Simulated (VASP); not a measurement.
BeH2O2:

```xyz
20
Lattice="4.5356 0.0000 0.0000 0.0000 4.6317 0.0000 0.0000 0.0000 7.0379" Properties=species:S:1:pos:R:3 pbc="T T T"
Be    0.1936    3.2064    4.4060
Be    2.0742    1.4253    0.8871
Be    2.4614    3.7411    2.6319
Be    4.3420    0.8906    6.1508
H     1.2530    0.4143    4.0731
H     1.0148    4.2174    0.5541
H     3.5208    1.9016    2.9648
H     3.2826    2.7301    6.4838
H     1.5995    1.9025    5.5232
H     0.6683    2.7292    2.0042
H     3.8673    0.4133    1.5147
H     2.9361    4.2184    5.0337
O     0.7770    0.5307    0.3983
O     1.4908    4.1010    3.9173
O     3.0448    1.7852    6.6396
O     3.7586    2.8465    3.1206
O     0.7062    1.8241    5.1077
O     1.5616    2.8076    1.5887
O     2.9740    0.4918    1.9302
O     3.8294    4.1399    5.4492
```

Base run:

```yaml
Program: VASP 6.6.1
Functional: PBEsol
Potentials_or_basis: VASP PAW PBE potentials, release 64 (Be, H, O)
Cutoff: 520 eV
k_mesh: 5 × 5 × 3
Occupations: fermi-dirac, width 0.02 eV
Spin: no spin polarisation
```

Its results: band gap on the k mesh 5.55 eV; pressure -1.5 GPa; largest force 0.365 eV/Å.

Question: The run is repeated on the same cell with these changes: functional from PBEsol to r2SCAN; further incar settings from LREAL = Auto; ALGO = Fast; EDIFF = 1e-08; NBANDS = 48 to LREAL = Auto; ALGO = Normal; EDIFF = 1e-08; NBANDS = 48. What comes out?

Answer: Band gap on the k mesh 6.21 eV; pressure -3.1 GPa; largest force 0.288 eV/Å.

Caveats: the PAW data sets were made with another functional, which shifts forces and pressure a little; an odd mesh through Γ misses points on the zone boundary, where band edges can lie; the cell stands under tension (at least some runs).

Of two timed runs behind this (inputs of 20 atoms), the shorter took 2.6 min of wall time and the longer 7.5 min, on one MPI rank of AMD EPYC 9R14 (Zen 4). Launch command: `mpirun -np 1 vasp_std > vasp.out`. The hosts were shared, so the times are rough.
